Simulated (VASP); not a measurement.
# SiNi (P2_13) in VASP: a series of runs

The runs below take SiNi through single point, with PBEsol.

Everything below comes from runs of VASP 6.6.1. Logs are shortened: lines on timing, memory, paths and dates and some standing lists are left out, and cuts for length are marked.

## Step 1: The cell of the first run

The structure is cubic, space group P2_13 (No. 198). Conventional cell: a = 4.504 Å, b = 4.504 Å, c = 4.504 Å, α = 90.00°, β = 90.00°, γ = 90.00°. Within 3.1 Å of Ni (site symmetry 3) lie 7 Si at 2.36 to 2.44 Å and 6 Ni at 2.78 Å. Within 3.1 Å of Si (site symmetry 3) lie 7 Ni at 2.36 to 2.44 Å and 6 Si at 2.78 Å.

## Step 2: Single point, PBEsol, collinear spin, ferromagnetic start

Contents of INCAR:

```
PREC = Accurate
ENCUT = 690
EDIFF = 1E-6
ISMEAR = -1
SIGMA = 0.05
LREAL = False
LASPH = True
NELM = 200
ALGO = Normal
ISIF = 2
LWAVE = False
LCHARG = True
ISPIN = 2
MAGMOM = 1.25 1.25 1.25 1.25 0 0 0 0
LORBIT = 11
NUPDOWN = 5.0
LMAXMIX = 4
GGA = PS
LELF = True
LVHAR = True
NBANDS = 58
GGA_COMPAT = False
```

Contents of KPOINTS:

```
regular mesh
0
Gamma
  5 5 5
```

Contents of POSCAR:

```
SiNi
1.0
    4.5036940000      0.0000000000      0.0000000000
    0.0000000000      4.5036940000      0.0000000000
    0.0000000000      0.0000000000      4.5036940000
Ni Si
4 4
Direct
    0.1495040000      0.1495040000      0.1495040000
    0.6495040000      0.3504960000      0.8504960000
    0.8504960000      0.6495040000      0.3504960000
    0.3504960000      0.8504960000      0.6495040000
    0.8468300000      0.8468300000      0.8468300000
    0.3468300000      0.6531700000      0.1531700000
    0.1531700000      0.3468300000      0.6531700000
    0.6531700000      0.1531700000      0.3468300000
```

Potentials or basis: VASP PAW PBE potentials, release 64 (Ni_sv_GW, Si).

Launch:

```console
$ cat potpaw_PBE.64/Ni_sv_GW/POTCAR potpaw_PBE.64/Si/POTCAR > POTCAR
$ mpirun -np 1 vasp_std > vasp.out
```

OUTCAR:

```text
PREC = Accurate
   ENCUT = 690
   EDIFF = 1E-6
   ISMEAR = -1
   LREAL = False
   LASPH = True
   NELM = 200
   ISIF = 2
   ISPIN = 2
   LORBIT = 11
   NUPDOWN = 5.0
   GGA = PS

 ion  position               nearest neighbor table
   1  0.150  0.150  0.150-   5 2.36   6 2.41   7 2.41   8 2.41   6 2.44   7 2.44   8 2.44
   2  0.650  0.350  0.850-   6 2.36   5 2.41   7 2.41   8 2.41   7 2.44   8 2.44   5 2.44
   3  0.850  0.650  0.350-   7 2.36   6 2.41   5 2.41   8 2.41   8 2.44   5 2.44   6 2.44
   4  0.350  0.850  0.650-   8 2.36   6 2.41   7 2.41   5 2.41   6 2.44   7 2.44   5 2.44
   5  0.847  0.847  0.847-   1 2.36   2 2.41   3 2.41   4 2.41   2 2.44   3 2.44   4 2.44   6 2.78
                             7 2.78   8 2.78   8 2.78   7 2.78   6 2.78
   6  0.347  0.653  0.153-   2 2.36   1 2.41   3 2.41   4 2.41   3 2.44   4 2.44   1 2.44   8 2.78
                             5 2.78   7 2.78   7 2.78   8 2.78   5 2.78
   7  0.153  0.347  0.653-   3 2.36   2 2.41   1 2.41   4 2.41   4 2.44   1 2.44   2 2.44   8 2.78
                             5 2.78   6 2.78   5 2.78   6 2.78   8 2.78
   8  0.653  0.153  0.347-   4 2.36   2 2.41   3 2.41   1 2.41   2 2.44   3 2.44   1 2.44   7 2.78
                             5 2.78   5 2.78   6 2.78   6 2.78   7 2.78

  LATTYP: Found a simple cubic cell.
 ALAT       =     4.5036940000

  Lattice vectors:

 A1 = (   4.5036940000,   0.0000000000,   0.0000000000)
 A2 = (   0.0000000000,   4.5036940000,   0.0000000000)
 A3 = (   0.0000000000,   0.0000000000,   4.5036940000)

Analysis of symmetry for initial positions (statically):
=====================================================================
 Subroutine PRICEL returns:
 Original cell was already a primitive cell.

 Routine SETGRP: Setting up the symmetry group for a
 simple cubic supercell.

 Subroutine GETGRP returns: Found 12 space group operations
 (whereof  3 operations were pure point group operations)
 out of a pool of 48 trial point group operations.

The static configuration has the point symmetry C_3 .
 The point group associated with its full space group is T   .

Analysis of symmetry for dynamics (positions and initial velocities):
=====================================================================
 Subroutine PRICEL returns:
 Original cell was already a primitive cell.

 Routine SETGRP: Setting up the symmetry group for a
 simple cubic supercell.

 Subroutine GETGRP returns: Found 12 space group operations
 (whereof  3 operations were pure point group operations)
[... 160 lines left out ...]
  free energy    TOTEN  =       -52.07231622 eV

  energy without entropy =      -52.02507904  energy(sigma->0) =      -52.04869763

 E-fermi :   9.4855     XC(G=0): -12.9790

 val. band max:       12.0406961988   @ k =   0.4000   0.2000   0.2000
 cond. band min:       9.5267927820   @ k =   0.2000   0.0000   0.0000
 fundamental gap:     -2.5139034168
 Fermi energy:        12.0594473751

 spin component 1

 k-point     1 :       0.0000    0.0000    0.0000
  band No.  band energies     occupation
      1     -93.6742      1.00000
      2     -93.6692      1.00000
      3     -93.6692      1.00000
      4     -93.6692      1.00000
      5     -54.3080      1.00000
      6     -54.3080      1.00000
[... 638 lines left out ...]
     55      17.3869      0.00000
     56      17.4981      0.00000
 Fermi energy:         9.4854675282

 spin component 2

 k-point     1 :       0.0000    0.0000    0.0000
  band No.  band energies     occupation
      1     -92.6848      1.00000
      2     -92.6797      1.00000
      3     -92.6797      1.00000
      4     -92.6797      1.00000
      5     -53.3225      1.00000
      6     -53.3225      1.00000
[... 638 lines left out ...]
     55      17.7963      0.00000
     56      17.9472      0.00000
 [bands above 56 left out]

------------------------ aborting loop because EDIFF is reached ----------------------------------------

  FORCE on cell =-STRESS in cart. coord.  units (eV):
  Direction    XX          YY          ZZ          XY          YZ          ZX
  --------------------------------------------------------------------------------------
  -------------------------------------------------------------------------------------
  Total        2.8729840      2.8729840      2.8729840     -0.0000000     -0.0000000      0.0000000
  in kB       50.3891655     50.3891655     50.3891655     -0.0000000     -0.0000000      0.0000000
  external PRESSURE =      50.3891655 kB  Pullay stress =       0.0000000 kB

 VOLUME and BASIS-vectors are now :
 -----------------------------------------------------------------------------
  energy-cutoff  :      690.00
  volume of cell :       91.35
      direct lattice vectors                 reciprocal lattice vectors
     4.503694000  0.000000000  0.000000000     0.222039952  0.000000000  0.000000000
     0.000000000  4.503694000  0.000000000     0.000000000  0.222039952  0.000000000
     0.000000000  0.000000000  4.503694000     0.000000000  0.000000000  0.222039952

 POSITION                                       TOTAL-FORCE (eV/Angst)
 -----------------------------------------------------------------------------------
      0.67332      0.67332      0.67332        -0.111409     -0.111409     -0.111409
      2.92517      1.57853      3.83037        -0.111409      0.111409      0.111409
      3.83037      2.92517      1.57853         0.111409     -0.111409      0.111409
      1.57853      3.83037      2.92517         0.111409      0.111409     -0.111409
      3.81386      3.81386      3.81386        -0.070447     -0.070447     -0.070447
      1.56202      2.94168      0.68983        -0.070447      0.070447      0.070447
      0.68983      1.56202      2.94168         0.070447     -0.070447      0.070447
      2.94168      0.68983      1.56202         0.070447      0.070447     -0.070447
 -----------------------------------------------------------------------------------
    total drift:                               -0.000000     -0.000000     -0.000000

  FREE ENERGIE OF THE ION-ELECTRON SYSTEM (eV)
  ---------------------------------------------------
  free  energy   TOTEN  =       -52.0723162185 eV

  energy  without entropy=      -52.0250790432  energy(sigma->0) =      -52.04869763

 total charge

# of ion       s       p       d       f       tot
--------------------------------------------------
    1        2.231   6.356   7.855   0.004  16.447
    2        2.231   6.356   7.855   0.004  16.447
    3        2.231   6.356   7.855   0.004  16.447
    4        2.231   6.356   7.855   0.004  16.447
    5        0.765   0.845   0.000   0.000   1.610
    6        0.765   0.845   0.000   0.000   1.610
    7        0.765   0.845   0.000   0.000   1.610
    8        0.765   0.845   0.000   0.000   1.610
--------------------------------------------------
tot         11.985  28.805  31.421   0.016  72.227

 magnetization (x)

# of ion       s       p       d       f       tot
--------------------------------------------------
    1        0.027   0.034   0.780   0.001   0.842
    2        0.027   0.034   0.780   0.001   0.842
    3        0.027   0.034   0.780   0.001   0.842
    4        0.027   0.034   0.780   0.001   0.842
    5        0.085   0.107   0.000   0.000   0.192
    6        0.085   0.107   0.000   0.000   0.192
    7        0.085   0.107   0.000   0.000   0.192
    8        0.085   0.107   0.000   0.000   0.192
--------------------------------------------------
tot          0.448   0.566   3.121   0.004   4.139
```

It took 7.1 min on 1 thread of Intel Xeon Platinum 8259CL at 2.50GHz (Skylake/Cascade Lake), shared host; peak memory 0.36 GiB.

Results:

```
Free energy                                           : -52.0723 eV
Pressure                                              : 5.0 GPa
Largest force                                         : 0.193 eV/Å
Net moment                                            : 5.00 μB per cell
Site moments                                          : Ni +0.84; Si +0.19 μB
Valence electrons inside the program's atomic spheres : Ni 16.45; Si 1.61
```

Forces on the atoms (eV/Å):
```
Ni  -0.111 -0.111 -0.111
Ni  -0.111  0.111  0.111
Ni   0.111 -0.111  0.111
Ni   0.111  0.111 -0.111
Si  -0.070 -0.070 -0.070
Si  -0.070  0.070  0.070
Si   0.070 -0.070  0.070
Si   0.070  0.070 -0.070
```

Caveat: the cell stands under pressure; the PAW data sets were made with another functional, which shifts forces and pressure a little; the total moment is fixed, so each spin has its own Fermi level and the state may be an excited one.

## Step 3: Single point, PBEsol, collinear spin, ferromagnetic start

Contents of INCAR:

```
ALGO = Normal
EDIFF = 1E-6
ENCUT = 690
GGA = PS
GGA_COMPAT = F
ISIF = 2
ISMEAR = -1
ISPIN = 2
LASPH = T
LCHARG = T
LELF = T
LMAXMIX = 4
LORBIT = 11
LREAL = F
LVHAR = T
LWAVE = F
MAGMOM = 1.5 1.5 1.5 1.5 0 0 0 0
NBANDS = 58
NELM = 200
NUPDOWN = 6.0
PREC = Accurate
SIGMA = 0.05
```

Contents of KPOINTS:

```
k-points
0
Gamma
  5 5 5
```

POSCAR is that of step 2.

Potentials or basis: VASP PAW PBE potentials, release 64 (Ni_sv_GW, Si).

Launch:

```console
$ cat potpaw_PBE.64/Ni_sv_GW/POTCAR potpaw_PBE.64/Si/POTCAR > POTCAR
$ mpirun -np 1 vasp_std > vasp.out
```

Run time: 8.4 min. Hardware: 1 thread of AMD EPYC 7R43 (Zen 3), shared host; peak memory 0.3 GiB.

Results (log left out):

| Property | Result |
| --- | --- |
| Free energy | -50.6490 eV |
| Pressure | 8.6 GPa |
| Largest force | 0.222 eV/Å |
| Net moment | 6.00 μB per cell |
| Site moments | Ni +0.99; Si +0.23 μB |
| Valence electrons inside the program's atomic spheres | Ni 16.43; Si 1.62 |

Forces in eV/Å, atoms in the order of the input:
```
Ni  -0.128 -0.128 -0.128
Ni  -0.128  0.128  0.128
Ni   0.128 -0.128  0.128
Ni   0.128  0.128 -0.128
Si  -0.086 -0.086 -0.086
Si  -0.086  0.086  0.086
Si   0.086 -0.086  0.086
Si   0.086  0.086 -0.086
```

Caveat: the cell stands under pressure; the PAW data sets were made with another functional, which shifts forces and pressure a little; the total moment is fixed, so each spin has its own Fermi level and the state may be an excited one.
